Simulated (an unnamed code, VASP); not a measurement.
Zn2B3: VASP beside the unnamed code

The input INCAR:

```
PREC = Accurate ; ENCUT = 500
EDIFF = 1E-7 ; ISMEAR = 0
SIGMA = 0.2 ; LREAL = F
LASPH = T ; NELM = 120
ALGO = Normal ; ISIF = 3
LWAVE = F ; LCHARG = F
GGA = PE ; IBRION = 2
NSW = 36 ; EDIFFG = -0.08
GGA_COMPAT = F ; NELMIN = 4
```

Contents of KPOINTS:

```
regular mesh
0
Gamma
  4 4 3
```

POSCAR

```
Zn2B3
1.0
    5.2838114300      0.0000000000      0.0000000000
   -2.6419057200      4.5759149300      0.0000000000
    0.0000000000      0.0000000000      5.1479689300
Zn B
4 6
Direct
    0.3333333300      0.6666666700      0.5000000000
    0.6666666700      0.3333333300      0.5000000000
    0.0000000000      0.0000000000      0.6887308800
    0.0000000000      0.0000000000      0.3112691200
    0.5000000000      0.0000000000      0.0000000000
    0.0000000000      0.5000000000      0.0000000000
    0.5000000000      0.5000000000      0.0000000000
    0.5000000000      0.0000000000      0.5000000000
    0.0000000000      0.5000000000      0.5000000000
    0.5000000000      0.5000000000      0.5000000000
```

Input for the unnamed code:

```yaml
crystal:
  lattice:
    - [5.28381143, 0.0, 0.0]
    - [-2.64190572, 4.57591493, 0.0]
    - [0.0, 0.0, 5.14796893]
  atoms:
    - { symbol: Zn, position: [0.33333333, 0.66666667, 0.5] }
    - { symbol: Zn, position: [0.66666667, 0.33333333, 0.5] }
    - { symbol: Zn, position: [0.0, 0.0, 0.68873088] }
    - { symbol: Zn, position: [0.0, 0.0, 0.31126912] }
    - { symbol: B, position: [0.5, 0.0, 0.0] }
    - { symbol: B, position: [0.0, 0.5, 0.0] }
    - { symbol: B, position: [0.5, 0.5, 0.0] }
    - { symbol: B, position: [0.5, 0.0, 0.5] }
    - { symbol: B, position: [0.0, 0.5, 0.5] }
    - { symbol: B, position: [0.5, 0.5, 0.5] }
basis:
  ecutwfc: 420
kpoints:
  mp_grid: { grid: [4, 4, 3] }
hamiltonian:
  xc: pbe
scf:
  occupations: { method: gaussian, width: 0.2 }
  lower_state_search: "off"
output:
  forces: true
  stress: true
  eigenvalues: true
relax:
  adjacent_minimum: "off"
  f_tol: 0.08
  max_steps: 16
  cell: { stress_tol: 0.8 }
```

Alike in both runs: task relaxation of cell and atoms; functional PBE; k mesh 4 × 4 × 3; occupations gaussian, width 0.2 eV; no spin polarisation.

|  | VASP | unnamed code |
| --- | --- | --- |
| version | VASP 6.6.1 | unnamed code |
| potentials or method | VASP PAW PBE potentials, release 64 (Zn, B), cutoff 500 eV | scalar-relativistic, plane waves, PAW |
| valence electrons in the cell | 66 | 66 |

|  | VASP | unnamed code | unnamed code less VASP |
| --- | --- | --- | --- |
| gap on the k mesh at the Fermi level, each at its own relaxed structure (eV) | none | none | - |
| relaxed volume (Å³/atom) | 16.28 | 16.50 | +0.212 |
| relaxed cell length with the largest relative difference (Å) | 7.176 | 7.228 | +0.0520 |

A gap of «none» marks a metal or a gap that the smearing closes.

The k mesh is coarse, so the values compare programs but aren't converged. Noted on VASP's run: the volume moved by over 15 %.

How long it took:

- unnamed code: 84 s of wall time on 1 thread of an Arm Neoverse V1, started by `dft run input.yaml --threads 1 --pin off --max-ram 2560MiB --backend cpu --events-out ev --progress --plain --runs-dir out`.

Each run was timed once on a host shared with other jobs, which can slow it. The unnamed code's time covers its whole relaxation, of 17 steps. The unnamed code was a development build.
